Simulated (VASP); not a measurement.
# BaZrO3 (Pm-3m) in VASP: single point with PBEsol

Aim: the single point of BaZrO3 with PBEsol.

Program: VASP 6.6.1. These are calculated values, not measurements. Logs are shortened: lines on timing, memory, paths and dates and some standing lists are left out, and cuts for length are marked.

## 1. The cell of the first run

Symmetry: Pm-3m, No. 221, cubic system. The conventional cell has a = 4.164 Å, b = 4.164 Å, c = 4.164 Å, α = 90.00°, β = 90.00°, γ = 90.00°. Ba (site symmetry m-3m) has 12 O at 2.94 Å and 8 Zr at 3.61 Å within 3.9 Å. Zr (site symmetry m-3m) has 6 O at 2.08 Å within 2.8 Å. O (site symmetry 4/mmm) has 2 Zr at 2.08 Å within 2.8 Å.

## 2. Single point, PBEsol

Input file INCAR:

```
  ALGO = Normal
  EDIFF = 1E-6
  ENCUT = 1340
  GGA = PS
  GGA_COMPAT = F
  ISIF = 2
  ISMEAR = 0
  LASPH = T
  LCHARG = F
  LREAL = F
  LWAVE = F
  NBANDS = 28
  NELM = 120
  PREC = Accurate
  SIGMA = 0.02
```

Input file KPOINTS:

```
k-points
0
Gamma
  6 6 6
```

Input file POSCAR:

```
BaZrO3
1.0
    4.1636966859      0.0000000000      0.0000000000
    0.0000000000      4.1636966859      0.0000000000
    0.0000000000      0.0000000000      4.1636966859
Ba Zr O
1 1 3
Direct
    0.0000000000      0.0000000000      0.0000000000
    0.5000000000      0.5000000000      0.5000000000
    0.5000000000      0.0000000000      0.5000000000
    0.5000000000      0.5000000000      0.0000000000
    0.0000000000      0.5000000000      0.5000000000
```

Potentials or basis: VASP PAW PBE potentials, release 64 (Ba_sv, Zr_sv, O_h).

Command:

```sh
$ cat potpaw_PBE.64/Ba_sv/POTCAR potpaw_PBE.64/Zr_sv/POTCAR potpaw_PBE.64/O_h/POTCAR > POTCAR
$ mpirun -np 1 vasp_std > vasp.out
```

OUTCAR:

```text
EDIFF = 1E-6
   ENCUT = 1340
   GGA = PS
   ISIF = 2
   ISMEAR = 0
   LASPH = T
   LREAL = F
   NELM = 120
   PREC = Accurate

 ion  position               nearest neighbor table
   1  0.000  0.000  0.000-   3 2.94   4 2.94   5 2.94   3 2.94   5 2.94   4 2.94   5 2.94   5 2.94
                             3 2.94   4 2.94   3 2.94   4 2.94   2 3.61   2 3.61   2 3.61   2 3.61
   2  0.500  0.500  0.500-   3 2.08   4 2.08   5 2.08   4 2.08   3 2.08   5 2.08   1 3.61   1 3.61
                             1 3.61   1 3.61   1 3.61   1 3.61   1 3.61   1 3.61
   3  0.500  0.000  0.500-   2 2.08   2 2.08   1 2.94   1 2.94   1 2.94   1 2.94
   4  0.500  0.500  0.000-   2 2.08   2 2.08   1 2.94   1 2.94   1 2.94   1 2.94
   5  0.000  0.500  0.500-   2 2.08   2 2.08   1 2.94   1 2.94   1 2.94   1 2.94

  LATTYP: Found a simple cubic cell.
 ALAT       =     4.1636966859

  Lattice vectors:

 A1 = (   4.1636966859,   0.0000000000,   0.0000000000)
 A2 = (   0.0000000000,   4.1636966859,   0.0000000000)
 A3 = (   0.0000000000,   0.0000000000,   4.1636966859)

Analysis of symmetry for initial positions (statically):
=====================================================================
 Subroutine PRICEL returns:
 Original cell was already a primitive cell.

 Routine SETGRP: Setting up the symmetry group for a
 simple cubic supercell.

 Subroutine GETGRP returns: Found 48 space group operations
 (whereof 48 operations were pure point group operations)
 out of a pool of 48 trial point group operations.

The static configuration has the point symmetry O_h .

Analysis of symmetry for dynamics (positions and initial velocities):
=====================================================================
 Subroutine PRICEL returns:
 Original cell was already a primitive cell.

 Routine SETGRP: Setting up the symmetry group for a
 simple cubic supercell.

 Subroutine GETGRP returns: Found 48 space group operations
 (whereof 48 operations were pure point group operations)
 out of a pool of 48 trial point group operations.

The dynamic configuration has the point symmetry O_h .

 Subroutine INISYM returns: Found 48 space group operations
 (whereof 48 operations are pure point group operations),
 and found     1 'primitive' translations

----------------------------------------------------------------------------------------

                                     Primitive cell

  volume of cell :      72.1834

  direct lattice vectors                    reciprocal lattice vectors
     4.163696686  0.000000000  0.000000000     0.240171193  0.000000000  0.000000000
     0.000000000  4.163696686  0.000000000     0.000000000  0.240171193  0.000000000
     0.000000000  0.000000000  4.163696686     0.000000000  0.000000000  0.240171193

  length of vectors
     4.163696686  4.163696686  4.163696686     0.240171193  0.240171193  0.240171193

  position of ions in fractional coordinates (direct lattice)
     0.000000000  0.000000000  0.000000000
     0.500000000  0.500000000  0.500000000
     0.500000000  0.000000000  0.500000000
     0.500000000  0.500000000  0.000000000
     0.000000000  0.500000000  0.500000000

  ion indices of the primitive-cell ions
   primitive index   ion index
                 1           1
                 2           2
                 3           3
                 4           4
                 5           5

----------------------------------------------------------------------------------------

 KPOINTS: k-points

Automatic generation of k-mesh.
 Grid dimensions read from file:
 generate k-points for:    6    6    6

 Generating k-lattice:

  Cartesian coordinates                     Fractional coordinates (reciprocal lattice)
     0.040028532  0.000000000  0.000000000     0.166666667  0.000000000  0.000000000
     0.000000000  0.040028532  0.000000000     0.000000000  0.166666667  0.000000000
     0.000000000  0.000000000  0.040028532     0.000000000  0.000000000  0.166666667

  Length of vectors
     0.040028532  0.040028532  0.040028532

  Shift w.r.t. Gamma in fractional coordinates (k-lattice)
     0.000000000  0.000000000  0.000000000

 Subroutine IBZKPT returns following result:
 ===========================================

 Found     20 irreducible k-points:

 Following reciprocal coordinates:
            Coordinates               Weight
  0.000000  0.000000  0.000000      1.000000
  0.166667  0.000000  0.000000      6.000000
  0.333333  0.000000  0.000000      6.000000
  0.500000  0.000000  0.000000      3.000000
  0.166667  0.166667  0.000000     12.000000
  0.333333  0.166667  0.000000     24.000000
[... 12 lines left out ...]
  0.500000  0.500000  0.333333      6.000000
  0.500000  0.500000  0.500000      1.000000
   k-points           NKPTS =     20   k-points in BZ     NKDIM =     20   number of bands    NBANDS=     28
   number of dos      NEDOS =    301   number of ions     NIONS =      5
   total plane-waves  NPLWV = 125000
   dimension x,y,z NGX =    50 NGY =   50 NGZ =   50
   dimension x,y,z NGXF=   100 NGYF=  100 NGZF=  100
   ions per type =               1   1   3
   NGX,Y,Z   is equivalent  to a cutoff of  19.96, 19.96, 19.96 a.u.
   NGXF,Y,Z  is equivalent  to a cutoff of  39.93, 39.93, 39.93 a.u.
 SYSTEM =  unknown system
   PREC   = accura    normal or accurate (medium, high low for compatibility)
   ISTART =      0    job   : 0-new  1-cont  2-samecut
   ICHARG =      2    charge: 1-file 2-atom 10-const
   ISPIN  =      1    spin polarized calculation?
   LNONCOLLINEAR =      F non collinear calculations
   LSORBIT =      F    spin-orbit coupling
   LASPH  =      T    aspherical Exc in radial PAW
   ENCUT  = 1340.0 eV  98.49 Ry    9.92 a.u.  12.43 12.43 12.43*2*pi/ulx,y,z
   NELM   =    120;   NELMIN=  2; NELMDL= -5     # of ELM steps
   EDIFF  = 0.1E-05   stopping-criterion for ELM
   LREAL  =      F    real-space projection
   EDIFFG = 0.1E-04   stopping-criterion for IOM
   NSW    =      0    number of steps for IOM
   IBRION =     -1    ionic relax: 0-MD 1-quasi-New 2-CG
   NFREE  =      0    steps in history (QN), initial steepest desc. (CG)
   ISIF   =      2    stress and relaxation
   ISYM   =      2    0-nonsym 1-usesym 2-fastsym
   POTIM  = 0.5000    time-step for ionic-motion
   TEBEG  =    0.0;   TEEND  =   0.0 temperature during run
   PSTRESS=    0.0 pullay stress
   NELECT =      40.0000    total number of electrons
   NUPDOWN=      -1.0000    fix difference up-down
   EMIN   =  10.00;   EMAX   =-10.00  energy-range for DOS
   EFERMI =   0.00;   METHOD = LEGACY
   ISMEAR =     0;   SIGMA  =   0.02  broadening in eV -4-tet -1-fermi 0-gaus
   EFERMI_NEDOS =   21; number of points for ismear=-14 and -15
   IALGO  =     38    algorithm
   IMIX   =      4    mixing-type and parameters
     AMIX     =   0.40;   BMIX     =  1.00
     AMIX_MAG =   1.60;   BMIX_MAG =  1.00
  volume/ion in A,a.u.               =      14.44        97.42
  Fermi-wavevector in a.u.,A,eV,Ry     =   1.344670  2.541058 24.601206  1.808138
  Thomas-Fermi vector in A             =   2.472645
   LORBIT       =      0    0 simple, 1 ext, 2 COOP (PROOUT), +10 PAW based schemes
   GGA     = PS    functional components
   LHFCALC =     F    Hartree Fock is set to
   AEXX    =    0.0000 exact exchange contribution
   IVDW    =     0    specifies the selected vdW correction
   LEPSILON=     F    determine dielectric tensor
   LRPA    =     F    only Hartree local field effects (RPA)
 non-spin polarized calculation
 Gauss-broadening in eV      SIGMA  =   0.02
  energy-cutoff  :     1340.00
  volume of cell :       72.18
 maximum number of plane-waves:      8121
 NGX is ok and might be reduce to    50
   NGX = 25   NGY = 25   NGZ = 25

 number of electron      40.0000001 magnetization

 Free energy of the ion-electron system (eV)
  ---------------------------------------------------
  ext. energy  EPLUGINS =         0.00000000
  ---------------------------------------------------
  free energy    TOTEN  =       -43.62901348 eV

  energy without entropy =      -43.62901348  energy(sigma->0) =      -43.62901348

 E-fermi :   4.2487     XC(G=0): -11.1264

 val. band max:        4.0933931900   @ k =   0.5000   0.5000   0.5000
 cond. band min:       7.2450801258   @ k =   0.0000   0.0000   0.0000
 fundamental gap:      3.1516869357
 Fermi energy:         4.2486817905

 k-point     1 :       0.0000    0.0000    0.0000
  band No.  band energies     occupation
      1     -42.6551      2.00000
      2     -21.0858      2.00000
      3     -20.8942      2.00000
      4     -20.8942      2.00000
      5     -20.8942      2.00000
      6     -12.2247      2.00000
[... 20 lines left out ...]
     27      11.7766      0.00000
     28      11.7766      0.00000

 k-point     2 :       0.1667    0.0000    0.0000
  band No.  band energies     occupation
      1     -42.6541      2.00000
      2     -21.1586      2.00000
      3     -20.8922      2.00000
      4     -20.8922      2.00000
      5     -20.8754      2.00000
      6     -12.2390      2.00000
[... 20 lines left out ...]
     27      11.7783      0.00000
     28      12.3882      0.00000

 k-point     3 :       0.3333    0.0000    0.0000
  band No.  band energies     occupation
      1     -42.6522      2.00000
      2     -21.2936      2.00000
      3     -20.8882      2.00000
      4     -20.8882      2.00000
      5     -20.8417      2.00000
      6     -12.3616      2.00000
[... 20 lines left out ...]
     27      11.7751      0.00000
     28      12.0211      0.00000

 k-point     4 :       0.5000    0.0000    0.0000
  band No.  band energies     occupation
      1     -42.6513      2.00000
      2     -21.3576      2.00000
      3     -20.8862      2.00000
      4     -20.8862      2.00000
      5     -20.8254      2.00000
      6     -12.4290      2.00000
[... 454 lines left out ...]
     27      12.4472      0.00000
     28      13.1655      0.00000

 k-point    19 :       0.5000    0.5000    0.3333
  band No.  band energies     occupation
      1     -42.6447      2.00000
      2     -21.1573      2.00000
      3     -21.1573      2.00000
      4     -21.0887      2.00000
      5     -20.9488      2.00000
      6     -11.2310      2.00000
[... 20 lines left out ...]
     27      12.7206      0.00000
     28      13.5216      0.00000

 k-point    20 :       0.5000    0.5000    0.5000
  band No.  band energies     occupation
      1     -42.6438      2.00000
      2     -21.1545      2.00000
      3     -21.1545      2.00000
      4     -21.1545      2.00000
      5     -20.9385      2.00000
      6     -10.9200      2.00000
[... 20 lines left out ...]
     27      13.3925      0.00000
     28      13.3925      0.00000

------------------------ aborting loop because EDIFF is reached ----------------------------------------

  FORCE on cell =-STRESS in cart. coord.  units (eV):
  Direction    XX          YY          ZZ          XY          YZ          ZX
  --------------------------------------------------------------------------------------
  -------------------------------------------------------------------------------------
  Total        1.4176834      1.4176834      1.4176834     -0.0000000      0.0000000     -0.0000000
  in kB       31.4668004     31.4668004     31.4668004     -0.0000000      0.0000000     -0.0000000
  external PRESSURE =      31.4668004 kB  Pullay stress =       0.0000000 kB

 VOLUME and BASIS-vectors are now :
 -----------------------------------------------------------------------------
  energy-cutoff  :     1340.00
  volume of cell :       72.18
      direct lattice vectors                 reciprocal lattice vectors
     4.163696686  0.000000000  0.000000000     0.240171193  0.000000000  0.000000000
     0.000000000  4.163696686  0.000000000     0.000000000  0.240171193  0.000000000
     0.000000000  0.000000000  4.163696686     0.000000000  0.000000000  0.240171193

 POSITION                                       TOTAL-FORCE (eV/Angst)
 -----------------------------------------------------------------------------------
      0.00000      0.00000      0.00000         0.000000      0.000000      0.000000
      2.08185      2.08185      2.08185         0.000000      0.000000      0.000000
      2.08185      0.00000      2.08185         0.000000      0.000000      0.000000
      2.08185      2.08185      0.00000         0.000000      0.000000      0.000000
      0.00000      2.08185      2.08185         0.000000      0.000000      0.000000
 -----------------------------------------------------------------------------------
    total drift:                                0.000000     -0.000000      0.000000

  FREE ENERGIE OF THE ION-ELECTRON SYSTEM (eV)
  ---------------------------------------------------
  free  energy   TOTEN  =       -43.6290134830 eV

  energy  without entropy=      -43.6290134830  energy(sigma->0) =      -43.62901348
```

Wall time 3.2 min (1 thread of AMD EPYC 7R43 (Zen 3), shared host); peak memory 0.41 GiB.

Results:

| Quantity | Value |
| --- | --- |
| Free energy | -43.6290 eV |
| Pressure | 3.1 GPa |
| Band gap on the k mesh | 3.15 eV (least direct gap 3.35 eV) |

Levels at points of the mesh, in eV from the valence-band top:
```
           k point  band 18  band 19  band 20  band 21  band 22  band 23
(0.00, 0.00, 0.00)    -0.19    -0.19    -0.19     3.15     3.15     3.15
(0.50, 0.00, 0.00)    -1.77    -0.42    -0.42     3.63     5.82     5.82
(0.50, 0.50, 0.00)    -0.94    -0.73    -0.08     5.78     5.78     6.54
(0.50, 0.50, 0.50)     0.00     0.00     0.00     5.98     5.98     5.98
```

Caveat: the cell stands under pressure; the PAW data sets were made with another functional, which shifts forces and pressure a little; spin-orbit coupling is left out, which moves the levels of the heavy elements.
